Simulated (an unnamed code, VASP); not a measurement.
## NbTe in VASP and in the unnamed code

File POSCAR:

```
NbTe
1.0
    3.6529280573      0.0000000000      0.0000000000
   -1.8264640286      3.1635284958      0.0000000000
    0.0000000000      0.0000000000      3.6442831093
Te Nb
1 1
Direct
    0.6666666667      0.3333333333      0.0000000000
    0.0000000000      0.0000000000      0.5000000000
```

The input INCAR.step1:

```
SYSTEM = NbTe
ALGO = Normal
EDIFF = 1E-5
ENCUT = 520
GGA = PE
ISIF = 2
ISMEAR = -1
LASPH = .TRUE.
LCHARG = .FALSE.
LREAL = .FALSE.
LWAVE = .TRUE.
NBANDS = 16
NELM = 100
PREC = Accurate
SIGMA = 0.05
```

The input INCAR.step2:

```
SYSTEM = NbTe
AEXX = 0.25
ALGO = Normal
EDIFF = 1E-6
ENCUT = 520
GGA = PE
ISIF = 2
ISMEAR = -1
ISTART = 1
LASPH = .TRUE.
LCHARG = .FALSE.
LHFCALC = .TRUE.
LREAL = .FALSE.
LWAVE = .FALSE.
NBANDS = 16
NELM = 100
PREC = Accurate
PRECFOCK = Normal
SIGMA = 0.05
```

The input KPOINTS:

```
k-points
0
G
  6 6 4
  0 0 0
```

File input:

```
crystal:
  lattice:
    - [3.6529280573, 0.0, 0.0]
    - [-1.8264640286, 3.1635284958, 0.0]
    - [0.0, 0.0, 3.6442831093]
  atoms:
    - { symbol: Te, position: [0.6666666667, 0.3333333333, 0.0] }
    - { symbol: Nb, position: [0.0, 0.0, 0.5] }
hamiltonian:
  xc: pbe0
  pseudopotentials: { kind: paw }
kpoints:
  mp_grid: { grid: [6, 6, 4] }
scf:
  occupations: { method: fermi_dirac, width: 0.05 }
output:
  forces: true
  stress: true
  eigenvalues: true
  write_density: true
  write_potential: true
  elf: true
  volumetric_format: npy
```

Alike in both runs: task single point; functional PBE0; k mesh 6 × 6 × 4; occupations fermi-dirac, width 0.05 eV; no spin polarisation.

```csv
,VASP,unnamed code
version,VASP 6.6.1,unnamed code
potentials or method,"VASP PAW PBE potentials, release 64 (Te, Nb_sv)",unnamed-code PAW
plane-wave cutoff (eV),520,420
valence electrons in the cell,19,29
```

VASP gave:

| Property | Result |
| --- | --- |
| gap on the k mesh at the Fermi level (eV) | none |
| pressure (GPa) | -0.7 |
| traceless stress, the component that is largest in VASP (GPa) | 2.98 |

Problem. Which values does the unnamed code return?

Solution. gap on the k mesh at the Fermi level (eV): none; pressure (GPa): 0.0; traceless stress, the component that is largest in VASP (GPa): 3.06.

A gap of «none» marks a metal or a gap that the smearing closes. With one functional, cell and mesh, what is left measures potentials, basis and numerics. VASP's potentials hold 19 valence electrons a cell and the unnamed code's 29, so a difference there can come from the potentials and not from the codes.

The k mesh is coarse, so the values compare programs but aren't converged. Neither program's run includes spin-orbit coupling.

Run times:

|  | VASP | unnamed code |
| --- | --- | --- |
| wall time | not given | 19 s |
| run on | 1 core | 2 threads |
| processor | Intel Xeon 8481C | AMD EPYC 7R13 (Zen 3) |
| GPUs | none | 1 NVIDIA H100 GPU |
| launch command | `mpirun -np 1 vasp_std > vasp.out` | not recorded |

Each run was timed once on a shared host, so it is rough. A run may also have computed things that aren't shown. The unnamed code was a development build. These times show the scale of the cost.
